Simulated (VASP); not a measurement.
# CdTe in VASP: notebook

CdTe is run at these levels: PBE+D3(BJ); tasks: single point.

Everything below comes from runs of VASP 6.6.1. Logs are shortened: lines on timing, memory, paths and dates and some standing lists are left out, and cuts for length are marked.

## 1. The cell of the first run

The cell holds a slab with vacuum, 4 atoms: a = 4.680 Å, b = 4.680 Å, c = 18.560 Å, α = 90.00°, β = 90.00°, γ = 120.00°.

## 2. Single point, PBE+D3(BJ)

The input, INCAR:

```
PREC = Accurate
ENCUT = 400
EDIFF = 1E-6
ISMEAR = 0
SIGMA = 0.05
LREAL = F
LASPH = T
NELM = 120
ALGO = Normal
ISIF = 2
LWAVE = F
LCHARG = F
LDIPOL = T
IDIPOL = 3
DIPOL = 0.5 0.5 0.388
GGA = PE
IVDW = 12
NBANDS = 26
GGA_COMPAT = F
NELMDL = -8
```

The input, KPOINTS:

```
regular mesh
0
Gamma
  6 6 1
```

The input, POSCAR:

```
CdTe
1.0
    4.6795460501      0.0000000000      0.0000000000
   -2.3397730250      4.0526057576      0.0000000000
    0.0000000000      0.0000000000     18.5599064158
Cd Te
2 2
Direct
    0.3333333333      0.6666666667      0.2710117764
    0.6666666667      0.3333333333      0.5339416155
    0.6666666667      0.3333333333      0.2424581191
    0.3333333333      0.6666666667      0.5053879582
```

Potentials or basis: VASP PAW PBE potentials, release 64 (Cd, Te).

The run is started by

```
cat potpaw_PBE.64/Cd/POTCAR potpaw_PBE.64/Te/POTCAR > POTCAR
mpirun -np 1 vasp_std > vasp.out
```

OUTCAR:

```text
PREC = Accurate
   ENCUT = 400
   EDIFF = 1E-6
   ISMEAR = 0
   LREAL = F
   LASPH = T
   NELM = 120
   ISIF = 2
   GGA = PE
   IVDW = 12
   NELMDL = -8
 IVDW          = 12

 ion  position               nearest neighbor table
   1  0.333  0.667  0.271-   3 2.75   3 2.75   3 2.75
   2  0.667  0.333  0.534-   4 2.75   4 2.75   4 2.75
   3  0.667  0.333  0.242-   1 2.75   1 2.75   1 2.75
   4  0.333  0.667  0.505-   2 2.75   2 2.75   2 2.75

  LATTYP: Found a hexagonal cell.
 ALAT       =     4.6795460501
 C/A-ratio  =     3.9661766798

  Lattice vectors:

 A1 = (   4.6795460501,   0.0000000000,   0.0000000000)
 A2 = (  -2.3397730250,   4.0526057576,   0.0000000000)
 A3 = (   0.0000000000,   0.0000000000,  18.5599064158)

Analysis of symmetry for initial positions (statically):
=====================================================================
 Subroutine PRICEL returns:
 Original cell was already a primitive cell.

 Routine SETGRP: Setting up the symmetry group for a
 hexagonal supercell.

 Subroutine GETGRP returns: Found  6 space group operations
 (whereof  6 operations were pure point group operations)
 out of a pool of 24 trial point group operations.

The static configuration has the point symmetry C_3v.

Analysis of symmetry for dynamics (positions and initial velocities):
=====================================================================
 Subroutine PRICEL returns:
 Original cell was already a primitive cell.

 Routine SETGRP: Setting up the symmetry group for a
 hexagonal supercell.

 Subroutine GETGRP returns: Found  6 space group operations
 (whereof  6 operations were pure point group operations)
 out of a pool of 24 trial point group operations.

The dynamic configuration has the point symmetry C_3v.

 Subroutine INISYM returns: Found  6 space group operations
 (whereof  6 operations are pure point group operations),
 and found     1 'primitive' translations

----------------------------------------------------------------------------------------

                                     Primitive cell

  volume of cell :     351.9767

  direct lattice vectors                    reciprocal lattice vectors
     4.679546050  0.000000000  0.000000000     0.213695942  0.123377409  0.000000000
    -2.339773025  4.052605758  0.000000000     0.000000000  0.246754819  0.000000000
     0.000000000  0.000000000 18.559906416     0.000000000  0.000000000  0.053879582

  length of vectors
     4.679546050  4.679546050 18.559906416     0.246754819  0.246754819  0.053879582

  position of ions in fractional coordinates (direct lattice)
     0.333333333  0.666666667  0.271011776
     0.666666667  0.333333333  0.533941615
     0.666666667  0.333333333  0.242458119
     0.333333333  0.666666667  0.505387958

  ion indices of the primitive-cell ions
   primitive index   ion index
                 1           1
                 2           2
                 3           3
                 4           4

----------------------------------------------------------------------------------------

 KPOINTS: regular mesh

Automatic generation of k-mesh.
 Grid dimensions read from file:
 generate k-points for:    6    6    1

 Generating k-lattice:

  Cartesian coordinates                     Fractional coordinates (reciprocal lattice)
     0.035615990  0.020562902  0.000000000     0.166666667  0.000000000  0.000000000
     0.000000000  0.041125803  0.000000000     0.000000000  0.166666667  0.000000000
     0.000000000  0.000000000  0.053879582     0.000000000  0.000000000  1.000000000

  Length of vectors
     0.041125803  0.041125803  0.053879582

  Shift w.r.t. Gamma in fractional coordinates (k-lattice)
     0.000000000  0.000000000  0.000000000

 Subroutine IBZKPT returns following result:
 ===========================================

 Found      7 irreducible k-points:

 Following reciprocal coordinates:
            Coordinates               Weight
  0.000000  0.000000  0.000000      1.000000
  0.166667  0.000000  0.000000      6.000000
  0.333333 -0.000000  0.000000      6.000000
  0.500000 -0.000000  0.000000      3.000000
  0.166667  0.166667  0.000000      6.000000
  0.333333  0.166667  0.000000     12.000000
  0.333333  0.333333  0.000000      2.000000
   k-points           NKPTS =      7   k-points in BZ     NKDIM =      7   number of bands    NBANDS=     26
   number of dos      NEDOS =    301   number of ions     NIONS =      4
   total plane-waves  NPLWV = 129024
   dimension x,y,z NGX =    32 NGY =   32 NGZ =  126
   dimension x,y,z NGXF=    64 NGYF=   64 NGZF=  252
   ions per type =               2   2
   NGX,Y,Z   is equivalent  to a cutoff of  11.37, 11.37, 11.29 a.u.
   NGXF,Y,Z  is equivalent  to a cutoff of  22.74, 22.74, 22.57 a.u.
 SYSTEM =  unknown system
   PREC   = accura    normal or accurate (medium, high low for compatibility)
   ISTART =      0    job   : 0-new  1-cont  2-samecut
   ICHARG =      2    charge: 1-file 2-atom 10-const
   ISPIN  =      1    spin polarized calculation?
   LNONCOLLINEAR =      F non collinear calculations
   LSORBIT =      F    spin-orbit coupling
   LASPH  =      T    aspherical Exc in radial PAW
   ENCUT  =  400.0 eV  29.40 Ry    5.42 a.u.   7.63  7.63 30.27*2*pi/ulx,y,z
   NELM   =    120;   NELMIN=  2; NELMDL= -8     # of ELM steps
   EDIFF  = 0.1E-05   stopping-criterion for ELM
   LREAL  =      F    real-space projection
   EDIFFG = 0.1E-04   stopping-criterion for IOM
   NSW    =      0    number of steps for IOM
   IBRION =     -1    ionic relax: 0-MD 1-quasi-New 2-CG
   NFREE  =      0    steps in history (QN), initial steepest desc. (CG)
   ISIF   =      2    stress and relaxation
   ISYM   =      2    0-nonsym 1-usesym 2-fastsym
   POTIM  = 0.5000    time-step for ionic-motion
   TEBEG  =    0.0;   TEEND  =   0.0 temperature during run
   PSTRESS=    0.0 pullay stress
   NELECT =      36.0000    total number of electrons
   NUPDOWN=      -1.0000    fix difference up-down
   EMIN   =  10.00;   EMAX   =-10.00  energy-range for DOS
   EFERMI =   0.00;   METHOD = LEGACY
   ISMEAR =     0;   SIGMA  =   0.05  broadening in eV -4-tet -1-fermi 0-gaus
   EFERMI_NEDOS =   21; number of points for ismear=-14 and -15
   IALGO  =     38    algorithm
   IMIX   =      4    mixing-type and parameters
     AMIX     =   0.40;   BMIX     =  1.00
     AMIX_MAG =   1.60;   BMIX_MAG =  1.00
  volume/ion in A,a.u.               =      87.99       593.81
  Fermi-wavevector in a.u.,A,eV,Ry     =   0.765604  1.446782  7.975055  0.586150
  Thomas-Fermi vector in A             =   1.865761
   LORBIT       =      0    0 simple, 1 ext, 2 COOP (PROOUT), +10 PAW based schemes
   GGA     = PE    functional components
   LHFCALC =     F    Hartree Fock is set to
   AEXX    =    0.0000 exact exchange contribution
   IVDW    =    12    specifies the selected vdW correction
   LEPSILON=     F    determine dielectric tensor
   LRPA    =     F    only Hartree local field effects (RPA)
 non-spin polarized calculation
 Gauss-broadening in eV      SIGMA  =   0.05
  energy-cutoff  :      400.00
  volume of cell :      351.98
 maximum number of plane-waves:      6421
 NGX is ok and might be reduce to    32
   NGX = 15   NGY = 15   NGZ = 61

 number of electron      36.0000012 magnetization

 dipolmoment           0.000000      0.000000     -0.178107 electrons x Angstroem

 Free energy of the ion-electron system (eV)
  ---------------------------------------------------
  ext. energy  EPLUGINS =         0.00000000
  ---------------------------------------------------
  free energy    TOTEN  =        -8.66089571 eV

  energy without entropy =       -8.66089571  energy(sigma->0) =       -8.66089571

 E-fermi :  -1.8891     XC(G=0):  -4.1434

 val. band max:       -2.0898571064   @ k =   0.0000   0.0000   0.0000
 cond. band min:      -1.6930805722   @ k =   0.0000   0.0000   0.0000
 fundamental gap:      0.3967765341
 Fermi energy:        -1.8891257459

 k-point     1 :       0.0000    0.0000    0.0000
  band No.  band energies     occupation
      1     -13.3919      2.00000
      2     -12.4545      2.00000
      3     -11.0357      2.00000
      4     -11.0357      2.00000
      5     -10.7716      2.00000
      6     -10.7716      2.00000
[... 18 lines left out ...]
     25       2.7218      0.00000
     26       3.2791      0.00000

 k-point     2 :       0.1667    0.0000    0.0000
  band No.  band energies     occupation
      1     -13.3208      2.00000
      2     -12.3833      2.00000
      3     -11.0055      2.00000
      4     -11.0021      2.00000
      5     -10.7838      2.00000
      6     -10.7720      2.00000
[... 18 lines left out ...]
     25       3.0500      0.00000
     26       3.1265      0.00000

 k-point     3 :       0.3333   -0.0000    0.0000
  band No.  band energies     occupation
      1     -13.1807      2.00000
      2     -12.2429      2.00000
      3     -10.9447      2.00000
      4     -10.9182      2.00000
      5     -10.8023      2.00000
      6     -10.7706      2.00000
[... 18 lines left out ...]
     25       3.8804      0.00000
     26       4.2267      0.00000

 k-point     4 :       0.5000   -0.0000    0.0000
  band No.  band energies     occupation
      1     -13.1128      2.00000
      2     -12.1750      2.00000
      3     -10.9150      2.00000
      4     -10.8780      2.00000
      5     -10.8044      2.00000
      6     -10.7679      2.00000
[... 18 lines left out ...]
     25       4.6168      0.00000
     26       4.7893      0.00000

 k-point     5 :       0.1667    0.1667    0.0000
  band No.  band energies     occupation
      1     -13.2153      2.00000
      2     -12.2776      2.00000
      3     -10.9699      2.00000
      4     -10.9323      2.00000
      5     -10.7983      2.00000
      6     -10.7726      2.00000
[... 18 lines left out ...]
     25       3.1013      0.00000
     26       3.9027      0.00000

 k-point     6 :       0.3333    0.1667    0.0000
  band No.  band energies     occupation
      1     -13.1130      2.00000
      2     -12.1752      2.00000
      3     -10.9209      2.00000
      4     -10.8782      2.00000
      5     -10.8064      2.00000
      6     -10.7742      2.00000
[... 18 lines left out ...]
     25       3.9090      0.00000
     26       4.3323      0.00000

 k-point     7 :       0.3333    0.3333    0.0000
  band No.  band energies     occupation
      1     -13.0801      2.00000
      2     -12.1422      2.00000
      3     -10.8997      2.00000
      4     -10.8721      2.00000
      5     -10.8061      2.00000
      6     -10.7843      2.00000
[... 18 lines left out ...]
     25       3.7648      0.00000
     26       4.4146      0.00000

------------------------ aborting loop because EDIFF is reached ----------------------------------------

 vacuum level on the upper side and lower side of the slab       (xc-potential included)        -1.021         0.606

 Edisp (eV)   -0.76300

 E8    (eV) :    -0.3496

  FORCE on cell =-STRESS in cart. coord.  units (eV):
  Direction    XX          YY          ZZ          XY          YZ          ZX
  --------------------------------------------------------------------------------------
  -------------------------------------------------------------------------------------
  Total      -0.16128    -0.16128    -1.05608    -0.00000     0.00000     0.00000
  in kB      -0.73415    -0.73415    -4.80722    -0.00000     0.00000     0.00000
  external pressure =       -2.09 kB  Pullay stress =        0.00 kB

 VOLUME and BASIS-vectors are now :
 -----------------------------------------------------------------------------
  energy-cutoff  :      400.00
  volume of cell :      351.98
      direct lattice vectors                 reciprocal lattice vectors
     4.679546050  0.000000000  0.000000000     0.213695942  0.123377409  0.000000000
    -2.339773025  4.052605758  0.000000000     0.000000000  0.246754819  0.000000000
     0.000000000  0.000000000 18.559906416     0.000000000  0.000000000  0.053879582

 POSITION                                       TOTAL-FORCE (eV/Angst)
 -----------------------------------------------------------------------------------
     -0.00000      2.70174      5.02995        -0.000000      0.000000      0.140192
      2.33977      1.35087      9.90991         0.000000     -0.000000     -0.056378
      2.33977      1.35087      4.50000        -0.000000     -0.000000      0.029214
     -0.00000      2.70174      9.37995         0.000000     -0.000000     -0.113029
 -----------------------------------------------------------------------------------
    total drift:                                0.000000      0.000000      0.000554

  FREE ENERGIE OF THE ION-ELECTRON SYSTEM (eV)
  ---------------------------------------------------
  free  energy   TOTEN  =        -9.4238961495 eV

  energy  without entropy=       -9.4238961491  energy(sigma->0) =       -9.42389615

 vacuum level on the upper side and lower side of the slab         1.782         3.465
```

Wall time 2.2 min (1 thread of Intel Xeon 8481C, shared host); peak memory 0.36 GiB.

What came out:

| Property | Result |
| --- | --- |
| Free energy | -9.4239 eV |
| Largest force | 0.140 eV/Å |
| Band gap on the k mesh | 0.40 eV |
| Dispersion energy per atom | -0.191 eV |

Forces in eV/Å, atoms in the order of the input:
```
Cd   0.000  0.000  0.140
Cd   0.000  0.000 -0.056
Te   0.000  0.000  0.029
Te   0.000  0.000 -0.113
```

Levels at points of the mesh, in eV from the valence-band top:
```
           k point  band 15  band 16  band 17  band 18  band 19  band 20  band 21  band 22
(0.00, 0.00, 0.00)    -0.93    -0.93     0.00     0.00     0.40     1.29     3.16     4.45
(0.50, 0.00, 0.00)    -2.02    -1.33    -1.08    -0.34     1.60     2.58     2.68     3.63
```

Caveat: semilocal functionals underestimate gaps, and a narrow one can read as zero; spin-orbit coupling is left out, which moves the levels of the heavy elements.

## 3. Single point, PBE+D3(BJ) (layers slid over each other)

The input, INCAR:

```
  ALGO = Normal
  DIPOL = 0.5 0.5 0.388
  EDIFF = 1E-6
  ENCUT = 400
  GGA = PE
  GGA_COMPAT = False
  IDIPOL = 3
  ISIF = 2
  ISMEAR = 0
  IVDW = 12
  LASPH = True
  LCHARG = False
  LDIPOL = True
  LREAL = False
  LWAVE = False
  NBANDS = 26
  NELM = 120
  NELMDL = -8
  PREC = Accurate
  SIGMA = 0.05
```

The input, KPOINTS:

```
k-points
0
Gamma
  6 6 1
```

The input, POSCAR:

```
CdTe
1.0
    4.6795460501      0.0000000000      0.0000000000
   -2.3397730250      4.0526057576      0.0000000000
    0.0000000000      0.0000000000     18.5599064158
Cd Te
2 2
Direct
    0.3333333333      0.6666666667      0.2710117764
    1.0000000000      1.0000000000      0.5339416155
    0.6666666667      0.3333333333      0.2424581191
    0.6666666667      1.3333333333      0.5053879582
```

Potentials or basis: VASP PAW PBE potentials, release 64 (Cd, Te).

The run is started by

```
cat potpaw_PBE.64/Cd/POTCAR potpaw_PBE.64/Te/POTCAR > POTCAR
mpirun -np 1 vasp_std > vasp.out
```

It took 3.4 min on 1 thread of Intel Xeon 8481C, shared host; peak memory 0.36 GiB.

The run converged. Its results:

```yaml
Free_energy: -9.3735 eV
Largest_force: 0.074 eV/Å
Band_gap_on_the_k_mesh: 0.60 eV
Dispersion_energy_per_atom: -0.191 eV
```

Forces on the atoms (eV/Å):
```
Cd   0.000  0.000  0.074
Cd   0.000  0.000 -0.002
Te   0.000  0.000  0.002
Te   0.000  0.000 -0.074
```

Levels at points of the mesh, in eV from the valence-band top:
```
           k point  band 16  band 17  band 18  band 19  band 20  band 21
(0.00, 0.00, 0.00)    -0.69     0.00     0.00     0.60     1.30     3.43
(0.50, 0.00, 0.00)    -1.09    -1.08    -0.28     1.80     2.59     2.83
```

Caveat: the cell differs from its parent crystal (layers slid over each other); semilocal functionals underestimate gaps, and a narrow one can read as zero; spin-orbit coupling is left out, which moves the levels of the heavy elements.
